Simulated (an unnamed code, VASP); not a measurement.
# Two plane-wave programs on WS2

```
CELL_PARAMETERS angstrom
3.13074 0.00000 0.00000
-1.56537 2.71130 0.00000
0.00000 0.00000 24.54000
ATOMIC_POSITIONS crystal
S 0.66667 0.33333 0.31183
S 0.66667 0.33333 0.43979
W 0.33333 0.66667 0.37580
```

Alike in both runs: task single point; functional PBEsol; dispersion D4; k mesh 12 × 12 × 1; occupations gaussian, width 0.04 eV; no spin polarisation.

|  | VASP | unnamed code |
| --- | --- | --- |
| version | VASP 6.6.1 | unnamed code |
| potentials or method | VASP PAW PBE potentials, release 64 (S, W_sv), cutoff 400 eV | scalar-relativistic, plane waves, PAW |
| valence electrons in the cell | 26 | 26 |

The unnamed code gave:

```
gap on the k mesh at the Fermi level (eV) : 2.00
least direct gap on the mesh (eV)         : 2.00
rms of the force components (eV/Å)        : 0.004
```

Estimate VASP's values.

gap on the k mesh at the Fermi level (eV): 2.00; least direct gap on the mesh (eV): 2.01; rms of the force components (eV/Å): 0.012.

VASP's potentials were made for PBE, not for PBEsol, and the unnamed code warns of the same on its side.

Spin-orbit coupling is off throughout.

Run times:

|  | VASP | unnamed code |
| --- | --- | --- |
| wall time | not given | 4.5 s |
| run on | 1 core | 2 threads |
| processor | AMD EPYC 7R43 (Zen 3) | Arm Neoverse V2 |
| launch command | `mpirun -np 1 vasp_std > vasp.out` | `dft run input.yaml --threads 2 --pin off --max-ram 5120MiB --backend cpu --events-out ev --progress --plain --runs-dir out` |

Each run was timed once on a host shared with other jobs, which can slow it. A time includes anything else that the run computed. The unnamed code was a development build. These times show the scale of the cost.
